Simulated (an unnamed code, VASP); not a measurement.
# One calculation of BaB5, two programs

```
CELL_PARAMETERS angstrom
4.85133 0.00000 0.00000
-2.42566 4.20137 0.00000
0.00000 0.00000 3.98165
ATOMIC_POSITIONS crystal
Ba 0.00000 0.00000 0.00000
B 0.50000 0.00000 0.50000
B 0.50000 0.50000 0.50000
B 0.00000 0.50000 0.50000
B 0.33333 0.66667 0.00000
B 0.66667 0.33333 0.00000
```

Change from the starting cell: species swapped into the HoCo5 type (P6/mmm, No. 191).

Alike in both runs: task single point; functional PBE; k mesh 6 × 6 × 4; occupations gaussian, width 0.1 eV; no spin polarisation.

|  | VASP | unnamed code |
| --- | --- | --- |
| version | VASP 6.6.1 | unnamed code |
| potentials or method | VASP PAW PBE potentials, release 64 (Ba_sv, B_h) | scalar-relativistic, plane waves, PAW |
| plane-wave cutoff (eV) | 1230 | 420 |
| valence electrons in the cell | 25 | 25 |

```tsv
	VASP	unnamed code	unnamed code less VASP
gap on the k mesh at the Fermi level (eV)	none	none	-
pressure (GPa)	-14.0	-15.4	-1.44
traceless stress, the component that is largest in VASP (GPa)	-17.57	-16.91	+0.661
```

A gap of «none» marks a metal or a gap that the smearing closes.

The k mesh is coarse, so the values compare programs but aren't converged. Neither program's run includes spin-orbit coupling.

How long it took:

|  | VASP | unnamed code |
| --- | --- | --- |
| wall time | not given | 2.4 s |
| run on | 1 core | 1 thread |
| processor | AMD EPYC 7R13 (Zen 3) | Intel Xeon Platinum 8259CL (Skylake/Cascade Lake) |
| launch command | `mpirun -np 1 vasp_std > vasp.out` | `dft run input.yaml --threads 1 --pin off --max-ram 2048MiB --backend cpu --events-out ev --progress --plain --runs-dir out` |

Each run was timed once on a shared host, so it is rough. A time includes anything else that the run computed. The unnamed code was a development build.
